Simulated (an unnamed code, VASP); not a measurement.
## PbSe in VASP and in the unnamed code

```
CELL_PARAMETERS angstrom
2.19635 1.28720 3.59088
-6.59067 1.29886 3.58767
-2.18654 -6.43484 3.58359
ATOMIC_POSITIONS crystal
Pb 0.00679 0.00834 0.98548
Pb 0.50702 0.00818 0.48576
Pb 0.50680 0.50820 0.98595
Pb 0.00652 0.50829 0.48564
Se 0.99339 0.24235 0.26424
Se 0.49322 0.24119 0.76428
Se 0.49306 0.74123 0.26427
Se 0.99320 0.74223 0.76438
```

Change from the starting cell: cell x4, atoms moved at random (sigma 0.05 Å) and cell strained at random (1.5 %), then relaxed without symmetry.

Alike in both runs: functional PBE; k mesh 4 × 2 × 2; occupations gaussian, width 0.1 eV; no spin polarisation.

The unnamed code relaxed the structure, and its values are those at the end. VASP's run is a single point on that final structure, the one shown.

|  | VASP | unnamed code |
| --- | --- | --- |
| version | VASP 6.6.1 | unnamed code |
| potentials or method | VASP PAW PBE potentials, release 64 (Pb_d, Se) | scalar-relativistic, plane waves, PAW |
| plane-wave cutoff (eV) | 520 | 420 |
| valence electrons in the cell | 80 | 120 |

|  | VASP | unnamed code | unnamed code less VASP |
| --- | --- | --- | --- |
| gap on the k mesh at the Fermi level (eV) | 0.56 | 0.55 | -0.004 |
| least direct gap on the mesh (eV) | 0.56 | 0.55 | -0.004 |
| pressure (GPa) | 0.0 | 0.0 | +0.01 |
| rms of the force components (eV/Å) | 0.011 | 0.011 | 0.0000 |

The functional is the same, so the differences come from potentials, cutoffs and numerics. VASP's potentials hold 80 valence electrons a cell and the unnamed code's 120, so a difference there can come from the potentials and not from the codes.

The k mesh is coarse, so the values compare programs but aren't converged. Spin-orbit coupling is off throughout.

Cost of the runs:

|  | VASP | unnamed code |
| --- | --- | --- |
| wall time | not given | 271 s |
| run on | 1 core | 1 thread |
| processor | Intel Xeon Platinum 8488C (Sapphire Rapids) | Arm Neoverse N1 |
| launch command | `mpirun -np 1 vasp_std > vasp.out` | `dft run input.yaml --threads 1 --pin off --max-ram 2560MiB --backend cpu --events-out ev --progress --plain --runs-dir out` |

Each run was timed once on a shared host, so it is rough. The unnamed code's time covers its whole relaxation, of 9 steps. The unnamed code was a development build.
